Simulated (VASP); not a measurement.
A run of VASP 6.6.1 is set up as follows.

The input INCAR:

```
  PREC = Accurate
  ENCUT = 600
  EDIFF = 1E-7
  ISMEAR = 0
  SIGMA = 0.1
  LREAL = False
  LASPH = True
  NELM = 150
  ALGO = Normal
  ISIF = 3
  LWAVE = False
  LCHARG = False
  LMAXMIX = 4
  LDAU = True
  LDAUTYPE = 2
  LDAUL = 2 -1
  LDAUU = 6.2 0
  LDAUJ = 0 0
  LDAUPRINT = 1
  GGA = PE
  IBRION = 2
  NSW = 80
  EDIFFG = -0.01
```

File KPOINTS:

```
Automatic mesh
0
Gamma
  14 14 14
```

File POSCAR:

```
WO
1.0
    2.9278987875      0.0000000000      0.0000000000
    0.0000000000      2.9278987875      0.0000000000
    0.0000000000      0.0000000000      2.9278987875
W O
1 1
Direct
    0.0000000000      0.0000000000      0.0000000000
    0.5000000000      0.5000000000      0.5000000000
```

Potentials or basis: VASP PAW PBE potentials, release 64 (W_sv, O).

Command:

```console
$ cat potpaw_PBE.64/W_sv/POTCAR potpaw_PBE.64/O/POTCAR > POTCAR
$ mpirun -np 1 vasp_std > vasp.out
```

Estimate the space group after relaxing (to 0.1 Å).

Pm-3m (No. 221).

What does it give for the relaxed cell?

a = 2.884 Å, b = 2.884 Å, c = 2.884 Å, α = 90.00°, β = 90.00°, γ = 90.00°.

Estimate the band gap on the k mesh.

zero (bands 10 and 11 overlap by 5.90 eV).

Eigenvalues of the final occupation matrices:
| site | spin | trace | eigenvalues |
| --- | --- | --- | --- |
| site 1 d | 1 | 1.60 | 0.13 0.13 0.13 0.61 0.61 |
| site 1 d | 2 | 1.60 | 0.13 0.13 0.13 0.61 0.61 |

Caveat: spin-orbit coupling is left out, which moves the levels of the heavy elements; U without spin polarisation on a metal has little footing.

Cost: the PBE+U cell relaxation behind this (2 atoms in its input) needed 74 s of wall time on one MPI rank of Intel Xeon Platinum 8259CL (Skylake/Cascade Lake). The host was shared with other jobs.
